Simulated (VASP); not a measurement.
# GaSb (Immm) in VASP: further runs

The runs below take GaSb through single point, with PBE.

Everything below comes from runs of VASP 6.6.1. Logs are shortened: lines on timing, memory, paths and dates and some standing lists are left out, and cuts for length are marked.

## 1. The cell of the first run

Symmetry: Immm, No. 71, orthorhombic system. Conventional cell: a = 3.581 Å, b = 4.901 Å, c = 5.371 Å, α = 90.00°, β = 90.00°, γ = 90.00°. Within 3.3 Å of Ga (site symmetry mmm) lie 6 Sb at 2.45 to 3.23 Å. Within 3.3 Å of Sb (site symmetry mmm) lie 6 Ga at 2.45 to 3.23 Å.

## 2. Single point, PBE

Contents of INCAR:

```
PREC = Accurate
ENCUT = 520
EDIFF = 1E-6
ISMEAR = 0
SIGMA = 0.15
LREAL = F
LASPH = T
NELM = 100
ALGO = Normal
ISIF = 2
LWAVE = F
LCHARG = T
GGA = PE
LELF = T
LVHAR = T
NBANDS = 16
```

Contents of KPOINTS:

```
Automatic mesh
0
Gamma
  16 16 16
```

Contents of POSCAR:

```
GaSb
1.0
   -1.7904767335      2.6855855662      2.4505063734
    1.7904767335     -2.6855855662      2.4505063734
    1.7904767335      2.6855855662     -2.4505063734
Ga Sb
1 1
Direct
    0.0000000000      0.0000000000      0.0000000000
    0.5000000000      0.5000000000      0.0000000000
```

Potentials or basis: VASP PAW PBE potentials, release 64 (Ga_d, Sb).

On the command line:

```bash
> cat potpaw_PBE.64/Ga_d/POTCAR potpaw_PBE.64/Sb/POTCAR > POTCAR
> mpirun -np 1 vasp_std > vasp.out
```

OUTCAR:

```text
PREC = Accurate
   ENCUT = 520
   EDIFF = 1E-6
   ISMEAR = 0
   LREAL = F
   LASPH = T
   NELM = 100
   ISIF = 2
   GGA = PE

 ion  position               nearest neighbor table
   1  0.000  0.000  0.000-   2 2.45   2 2.45   2 3.23   2 3.23   2 3.23   2 3.23
   2  0.500  0.500  0.000-   1 2.45   1 2.45   1 3.23   1 3.23   1 3.23   1 3.23

  LATTYP: Found a body centered orthorhombic cell.
 ALAT       =     3.5809534670
 B/A-ratio  =     1.3686334637
 C/A-ratio  =     1.4999276539

  Lattice vectors:

 A1 = (   1.7904767335,  -2.6855855662,  -2.4505063734)
 A2 = (  -1.7904767335,  -2.6855855662,   2.4505063734)
 A3 = (  -1.7904767335,   2.6855855662,  -2.4505063734)

Analysis of symmetry for initial positions (statically):
=====================================================================
 Subroutine PRICEL returns:
 Original cell was already a primitive cell.

 Routine SETGRP: Setting up the symmetry group for a
 body centered orthorhombic supercell.

 Subroutine GETGRP returns: Found  8 space group operations
 (whereof  8 operations were pure point group operations)
 out of a pool of  8 trial point group operations.

The static configuration has the point symmetry D_2h.

Analysis of symmetry for dynamics (positions and initial velocities):
=====================================================================
 Subroutine PRICEL returns:
 Original cell was already a primitive cell.

 Routine SETGRP: Setting up the symmetry group for a
 body centered orthorhombic supercell.

 Subroutine GETGRP returns: Found  8 space group operations
 (whereof  8 operations were pure point group operations)
 out of a pool of  8 trial point group operations.

The dynamic configuration has the point symmetry D_2h.

 Subroutine INISYM returns: Found  8 space group operations
 (whereof  8 operations are pure point group operations),
 and found     1 'primitive' translations

----------------------------------------------------------------------------------------

                                     Primitive cell

  volume of cell :      47.1328

  direct lattice vectors                    reciprocal lattice vectors
    -1.790476734  2.685585566  2.450506373     0.000000000  0.186179136  0.204039461
     1.790476734 -2.685585566  2.450506373     0.279255234  0.000000000  0.204039461
     1.790476734  2.685585566 -2.450506373     0.279255234  0.186179136  0.000000000

  length of vectors
     4.052549599  4.052549599  4.052549599     0.276215083  0.345854865  0.335628003

  position of ions in fractional coordinates (direct lattice)
     0.000000000  0.000000000  0.000000000
     0.500000000  0.500000000  0.000000000

  ion indices of the primitive-cell ions
   primitive index   ion index
                 1           1
                 2           2

----------------------------------------------------------------------------------------

 KPOINTS: Automatic mesh

Automatic generation of k-mesh.
 Grid dimensions read from file:
 generate k-points for:   16   16   16

 Generating k-lattice:

  Cartesian coordinates                     Fractional coordinates (reciprocal lattice)
     0.000000000  0.011636196  0.012752466     0.062500000  0.000000000  0.000000000
     0.017453452  0.000000000  0.012752466    -0.000000000  0.062500000  0.000000000
     0.017453452  0.011636196  0.000000000    -0.000000000  0.000000000  0.062500000

  Length of vectors
     0.017263443  0.021615929  0.020976750

  Shift w.r.t. Gamma in fractional coordinates (k-lattice)
     0.000000000  0.000000000  0.000000000

 Subroutine IBZKPT returns following result:
 ===========================================

 Found    621 irreducible k-points:

 Following reciprocal coordinates:
            Coordinates               Weight
  0.000000  0.000000  0.000000      1.000000
  0.062500 -0.000000  0.000000      4.000000
  0.125000 -0.000000  0.000000      4.000000
  0.187500 -0.000000  0.000000      4.000000
  0.250000 -0.000000  0.000000      4.000000
  0.312500  0.000000  0.000000      4.000000
[... 16 lines left out ...]
 -0.187500  0.062500 -0.000000      8.000000
 -0.125000  0.062500 -0.000000      8.000000
 [... further k-points ...]
   k-points           NKPTS =    621   k-points in BZ     NKDIM =    621   number of bands    NBANDS=     16
   number of dos      NEDOS =    301   number of ions     NIONS =      2
   total plane-waves  NPLWV =  27000
   dimension x,y,z NGX =    30 NGY =   30 NGZ =   30
   dimension x,y,z NGXF=    60 NGYF=   60 NGZF=   60
   ions per type =               1   1
   NGX,Y,Z   is equivalent  to a cutoff of  12.31, 12.31, 12.31 a.u.
   NGXF,Y,Z  is equivalent  to a cutoff of  24.61, 24.61, 24.61 a.u.
 SYSTEM =  unknown system
   PREC   = accura    normal or accurate (medium, high low for compatibility)
   ISTART =      0    job   : 0-new  1-cont  2-samecut
   ICHARG =      2    charge: 1-file 2-atom 10-const
   ISPIN  =      1    spin polarized calculation?
   LNONCOLLINEAR =      F non collinear calculations
   LSORBIT =      F    spin-orbit coupling
   LASPH  =      T    aspherical Exc in radial PAW
   ENCUT  =  520.0 eV  38.22 Ry    6.18 a.u.   7.54  7.54  7.54*2*pi/ulx,y,z
   NELM   =    100;   NELMIN=  2; NELMDL= -5     # of ELM steps
   EDIFF  = 0.1E-05   stopping-criterion for ELM
   LREAL  =      F    real-space projection
   EDIFFG = 0.1E-04   stopping-criterion for IOM
   NSW    =      0    number of steps for IOM
   IBRION =     -1    ionic relax: 0-MD 1-quasi-New 2-CG
   NFREE  =      0    steps in history (QN), initial steepest desc. (CG)
   ISIF   =      2    stress and relaxation
   ISYM   =      2    0-nonsym 1-usesym 2-fastsym
   POTIM  = 0.5000    time-step for ionic-motion
   TEBEG  =    0.0;   TEEND  =   0.0 temperature during run
   PSTRESS=    0.0 pullay stress
   NELECT =      18.0000    total number of electrons
   NUPDOWN=      -1.0000    fix difference up-down
   EMIN   =  10.00;   EMAX   =-10.00  energy-range for DOS
   EFERMI =   0.00;   METHOD = LEGACY
   ISMEAR =     0;   SIGMA  =   0.15  broadening in eV -4-tet -1-fermi 0-gaus
   EFERMI_NEDOS =   21; number of points for ismear=-14 and -15
   IALGO  =     38    algorithm
   IMIX   =      4    mixing-type and parameters
     AMIX     =   0.40;   BMIX     =  1.00
     AMIX_MAG =   1.60;   BMIX_MAG =  1.00
[... 38 lines left out ...]
      3      -8.4104      2.00000
      4      -8.3862      2.00000
      5      -8.3770      2.00000
      6      -5.3862      2.00000
[... 8 lines left out ...]
     15      15.4913      0.00000
     16      16.0577      0.00000

 k-point     2 :       0.0625   -0.0000    0.0000
  band No.  band energies     occupation
      1      -8.5870      2.00000
      2      -8.4275      2.00000
      3      -8.4106      2.00000
      4      -8.3865      2.00000
      5      -8.3768      2.00000
      6      -5.3475      2.00000
[... 8 lines left out ...]
     15      15.6128      0.00000
     16      15.9319      0.00000

 k-point     3 :       0.1250   -0.0000    0.0000
  band No.  band energies     occupation
      1      -8.5846      2.00000
      2      -8.4267      2.00000
      3      -8.4109      2.00000
      4      -8.3873      2.00000
      5      -8.3761      2.00000
      6      -5.2315      2.00000
[... 8 lines left out ...]
     15      15.5742      0.00000
     16      15.9581      0.00000

 k-point     4 :       0.1875   -0.0000    0.0000
  band No.  band energies     occupation
      1      -8.5815      2.00000
      2      -8.4257      2.00000
      3      -8.4116      2.00000
      4      -8.3883      2.00000
      5      -8.3750      2.00000
      6      -5.0385      2.00000
[... 8 lines left out ...]
     15      15.4527      0.00000
     16      16.2462      0.00000

 k-point     5 :       0.2500   -0.0000    0.0000
  band No.  band energies     occupation
      1      -8.5786      2.00000
      2      -8.4246      2.00000
      3      -8.4126      2.00000
      4      -8.3895      2.00000
      5      -8.3735      2.00000
      6      -4.7711      2.00000
[... 8 lines left out ...]
     15      15.1307      0.00000
     16      15.4577      0.00000

 k-point     6 :       0.3125    0.0000    0.0000
  band No.  band energies     occupation
      1      -8.5763      2.00000
      2      -8.4235      2.00000
      3      -8.4137      2.00000
      4      -8.3906      2.00000
      5      -8.3718      2.00000
      6      -4.4372      2.00000
[... 8 lines left out ...]
     15      14.8278      0.00000
     16      16.0360      0.00000

 k-point     7 :       0.3750   -0.0000    0.0000
  band No.  band energies     occupation
      1      -8.5749      2.00000
      2      -8.4228      2.00000
      3      -8.4148      2.00000
      4      -8.3914      2.00000
      5      -8.3703      2.00000
      6      -4.0591      2.00000
[... 8 lines left out ...]
     15      14.4670      0.00000
     16      17.5469      0.00000

 k-point     8 :       0.4375   -0.0000    0.0000
  band No.  band energies     occupation
      1      -8.5742      2.00000
      2      -8.4223      2.00000
      3      -8.4155      2.00000
      4      -8.3920      2.00000
      5      -8.3693      2.00000
      6      -3.7019      2.00000
[... 8 lines left out ...]
     15      14.2508      0.00000
     16      19.0793      0.00000

 k-point     9 :       0.5000   -0.0000    0.0000
  band No.  band energies     occupation
      1      -8.5740      2.00000
      2      -8.4221      2.00000
      3      -8.4158      2.00000
      4      -8.3921      2.00000
      5      -8.3689      2.00000
      6      -3.5331      2.00000
[... 8 lines left out ...]
     15      14.1777      0.00000
     16      20.2033      0.00000
[... 172 lines left out ...]
 k-point    19 :      -0.4375    0.0625   -0.0000
  band No.  band energies     occupation
      1      -8.5768      2.00000
      2      -8.4216      2.00000
      3      -8.4153      2.00000
      4      -8.3904      2.00000
      5      -8.3709      2.00000
      6      -3.8403      2.00000
[... 8 lines left out ...]
     15      14.8156      0.00000
     16      18.0029      0.00000

 k-point    20 :      -0.3750    0.0625   -0.0000
  band No.  band energies     occupation
      1      -8.5789      2.00000
      2      -8.4220      2.00000
      3      -8.4141      2.00000
      4      -8.3897      2.00000
      5      -8.3721      2.00000
      6      -4.2182      2.00000
[... 8 lines left out ...]
     15      14.9330      0.00000
     16      16.5968      0.00000

 k-point    21 :      -0.3125    0.0625   -0.0000
  band No.  band energies     occupation
      1      -8.5813      2.00000
      2      -8.4229      2.00000
      3      -8.4128      2.00000
      4      -8.3887      2.00000
      5      -8.3736      2.00000
      6      -4.5738      2.00000
[... 8 lines left out ...]
     15      15.4389      0.00000
     16      15.6093      0.00000

 k-point    22 :      -0.2500    0.0625   -0.0000
  band No.  band energies     occupation
      1      -8.5839      2.00000
      2      -8.4239      2.00000
      3      -8.4117      2.00000
      4      -8.3876      2.00000
      5      -8.3751      2.00000
      6      -4.8717      2.00000
[... 8 lines left out ...]
     15      15.6904      0.00000
     16      15.8315      0.00000

 k-point    23 :      -0.1875    0.0625   -0.0000
  band No.  band energies     occupation
      1      -8.5863      2.00000
      2      -8.4251      2.00000
      3      -8.4111      2.00000
      4      -8.3865      2.00000
      5      -8.3764      2.00000
      6      -5.0991      2.00000
[... 8 lines left out ...]
     15      15.5748      0.00000
     16      15.8739      0.00000

 k-point    24 :      -0.1250    0.0625   -0.0000
  band No.  band energies     occupation
      1      -8.5878      2.00000
      2      -8.4262      2.00000
      3      -8.4108      2.00000
      4      -8.3857      2.00000
      5      -8.3773      2.00000
      6      -5.2512      2.00000
[... 8 lines left out ...]
     15      15.3301      0.00000
     16      15.9250      0.00000

 [... further k-points ...]

------------------------ aborting loop because EDIFF is reached ----------------------------------------

  FORCE on cell =-STRESS in cart. coord.  units (eV):
  Direction    XX          YY          ZZ          XY          YZ          ZX
  --------------------------------------------------------------------------------------
  -------------------------------------------------------------------------------------
  Total       -1.1614329     -1.3983037     11.0748251      0.0000000      0.0000000      0.0000000
  in kB      -39.4803690    -47.5322749    376.4644352      0.0000000      0.0000000      0.0000000
  external PRESSURE =      96.4839304 kB  Pullay stress =       0.0000000 kB

 VOLUME and BASIS-vectors are now :
 -----------------------------------------------------------------------------
  energy-cutoff  :      520.00
  volume of cell :       47.13
      direct lattice vectors                 reciprocal lattice vectors
    -1.790476734  2.685585566  2.450506373     0.000000000  0.186179136  0.204039461
     1.790476734 -2.685585566  2.450506373     0.279255234  0.000000000  0.204039461
     1.790476734  2.685585566 -2.450506373     0.279255234  0.186179136  0.000000000

 POSITION                                       TOTAL-FORCE (eV/Angst)
 -----------------------------------------------------------------------------------
      0.00000      0.00000      0.00000        -0.000000      0.000000     -0.000000
      0.00000      0.00000      2.45051         0.000000     -0.000000      0.000000
 -----------------------------------------------------------------------------------
    total drift:                                0.000000     -0.000000     -0.000000

  FREE ENERGIE OF THE ION-ELECTRON SYSTEM (eV)
  ---------------------------------------------------
  free  energy   TOTEN  =        -6.1208093658 eV

  energy  without entropy=       -6.1102894498  energy(sigma->0) =       -6.11554941
```

Wall time 2.7 min (1 thread of AMD EPYC 9R45 (Zen 5), shared host); peak memory 0.54 GiB.

What came out:

* Free energy: -6.1208 eV
* Pressure: 9.6 GPa
* Band gap on the k mesh: zero (bands 9 and 10 overlap by 5.35 eV)

Stress tensor (GPa, compression positive):
```
-3.95  0.00  0.00
 0.00 -4.75  0.00
 0.00  0.00 37.65
```

Levels at points of the mesh, in eV from the Fermi level:
```csv
k point,band 7,band 8,band 9,band 10,band 11,band 12
"(0.00, 0.00, 0.00)",-2.59,-0.98,-0.04,2.79,4.25,4.62
"(0.50, 0.00, 0.00)",-8.26,0.38,1.86,1.94,3.82,4.50
"(0.00, 0.50, 0.00)",-7.14,-2.00,-0.85,-0.57,0.52,5.40
"(0.50, 0.50, 0.00)",-5.27,-3.28,-2.14,-0.42,2.72,3.74
"(0.50, 0.50, 0.50)",-5.21,-4.93,-4.91,-0.30,4.02,8.72
```

Caveat: the cell differs from its parent crystal (strain +e along x and -e along y +0.0400, strain +e along z and -e/2 along x and y -0.1500); the stress differs along the axes, from -5 to 38 GPa; spin-orbit coupling is left out, which moves the levels of the heavy elements.

## 3. Single point, PBE

Contents of INCAR:

```
  PREC = Accurate
  ENCUT = 520
  EDIFF = 1E-7
  ISMEAR = 0
  SIGMA = 0.15
  LREAL = F
  LASPH = T
  NELM = 60
  ALGO = Normal
  ISIF = 2
  LWAVE = F
  LCHARG = F
  GGA = PE
  NBANDS = 16
```

KPOINTS is that of step 2.

Contents of POSCAR:

```
GaSb
1.0
   -1.6620120351      2.8931670592      2.4505063734
    1.6620120351     -2.8931670592      2.4505063734
    1.6620120351      2.8931670592     -2.4505063734
Ga Sb
1 1
Direct
    0.0000000000      0.0000000000      0.0000000000
    0.5000000000      0.5000000000      0.0000000000
```

Potentials or basis: VASP PAW PBE potentials, release 64 (Ga_d, Sb).

On the command line:

```bash
> cat potpaw_PBE.64/Ga_d/POTCAR potpaw_PBE.64/Sb/POTCAR > POTCAR
> mpirun -np 1 vasp_std > vasp.out
```

Wall time 2.8 min (1 thread of AMD EPYC 9R45 (Zen 5), shared host); peak memory 0.55 GiB.

It converged, with:

* Free energy: -6.1222 eV
* Pressure: 9.7 GPa
* Band gap on the k mesh: zero (bands 9 and 10 overlap by 6.55 eV)

Stress tensor (GPa, compression positive):
```
-4.42  0.00  0.00
 0.00 -4.80  0.00
 0.00  0.00 38.29
```

Levels at points of the mesh, in eV from the Fermi level:
```
           k point  band 7  band 8  band 9  band 10  band 11  band 12
(0.00, 0.00, 0.00)   -3.12   -1.91   -0.29     3.59     3.84     4.23
(0.50, 0.00, 0.00)   -8.41   -0.30    1.17     3.23     4.09     4.35
(0.00, 0.50, 0.00)   -6.75   -2.80   -1.13    -0.69     0.65     5.73
(0.50, 0.50, 0.00)   -5.25   -3.08   -1.76    -0.48     1.82     3.84
(0.50, 0.50, 0.50)   -5.23   -5.16   -5.02     1.27     5.42     9.34
```

Caveat: the cell differs from its parent crystal (strain +e along x and -e along y -0.0400, strain +e along z and -e/2 along x and y -0.1500); the stress differs along the axes, from -5 to 38 GPa; spin-orbit coupling is left out, which moves the levels of the heavy elements.

## 4. Single point, PBE

Contents of INCAR:

```
ALGO = Normal
EDIFF = 1E-7
ENCUT = 520
GGA = PE
ISIF = 2
ISMEAR = 0
LASPH = True
LCHARG = False
LREAL = False
LWAVE = False
NBANDS = 16
NELM = 60
PREC = Accurate
SIGMA = 0.15
```

Contents of KPOINTS:

```
k-points
0
Gamma
  16 16 16
```

Contents of POSCAR:

```
GaSb
1.0
   -1.4211407257      2.5039517598      3.3153909758
    1.4211407257     -2.5039517598      3.3153909758
    1.4211407257      2.5039517598     -3.3153909758
Ga Sb
1 1
Direct
    0.0000000000      0.0000000000      0.0000000000
    0.5000000000      0.5000000000      0.0000000000
```

On the command line:

```bash
> cat potpaw_PBE.64/Ga_d/POTCAR potpaw_PBE.64/Sb/POTCAR > POTCAR
> mpirun -np 1 vasp_std > vasp.out
```

It took 4.1 min on 1 thread of AMD EPYC 9R45 (Zen 5), shared host; peak memory 0.57 GiB.

Results (log left out):

```yaml
Free_energy: -6.4487 eV
Pressure: 7.5 GPa
Band_gap_on_the_k_mesh: zero (bands 9 and 10 overlap by 5.13 eV)
```

Stress tensor (GPa, compression positive):
```
17.87  0.00  0.00
 0.00 12.23  0.00
 0.00  0.00 -7.50
```

Levels at points of the mesh, in eV from the Fermi level:
| k point | band 6 | band 7 | band 8 | band 9 | band 10 | band 11 | band 12 | band 13 |
| --- | --- | --- | --- | --- | --- | --- | --- | --- |
| (0.00, 0.00, 0.00) | -12.53 | -4.12 | -3.89 | -1.08 | 2.19 | 3.23 | 5.61 | 6.79 |
| (0.50, 0.00, 0.00) | -11.40 | -8.67 | -1.85 | -0.22 | 2.57 | 3.31 | 7.05 | 9.21 |
| (0.00, 0.50, 0.00) | -7.66 | -6.36 | -1.22 | -0.11 | 0.02 | 1.25 | 1.66 | 2.68 |
| (0.50, 0.50, 0.00) | -7.13 | -5.61 | -3.43 | -3.34 | -0.57 | 3.32 | 5.47 | 6.57 |
| (0.50, 0.50, 0.50) | -11.12 | -5.71 | -5.34 | -5.19 | 5.62 | 6.32 | 9.12 | 10.63 |

Caveat: the cell differs from its parent crystal (strain +e along x and -e along y -0.0400, strain +e along z and -e/2 along x and y +0.1500); the stress differs along the axes, from -8 to 18 GPa; spin-orbit coupling is left out, which moves the levels of the heavy elements.

## 5. Summary

```tsv
cell	gap on the mesh (eV)	pressure (GPa)
a = 4.053 Å, angles 127.6, 97.0, 105.6°, 2 atoms	none	9.6
a = 4.140 Å, angles 132.7, 91.3, 107.4°, 2 atoms	none	9.7
a = 4.391 Å, angles 142.2, 110.5, 81.9°, 2 atoms	none	7.5
```

Alike in all rows: task single point; level PBE; potentials or basis VASP PAW PBE potentials, release 64 (Ga_d, Sb); no spin polarisation; k mesh 16 × 16 × 16; cutoff (eV) 520; smearing gaussian 0.15 eV.

Caveats: spin-orbit coupling is left out, which moves the levels of the heavy elements; the stress differs along the axes, from -5 to 38 GPa (at least some runs); the stress differs along the axes, from -8 to 18 GPa (at least some runs).

Absolute energies hang on the potentials; compare differences alone.
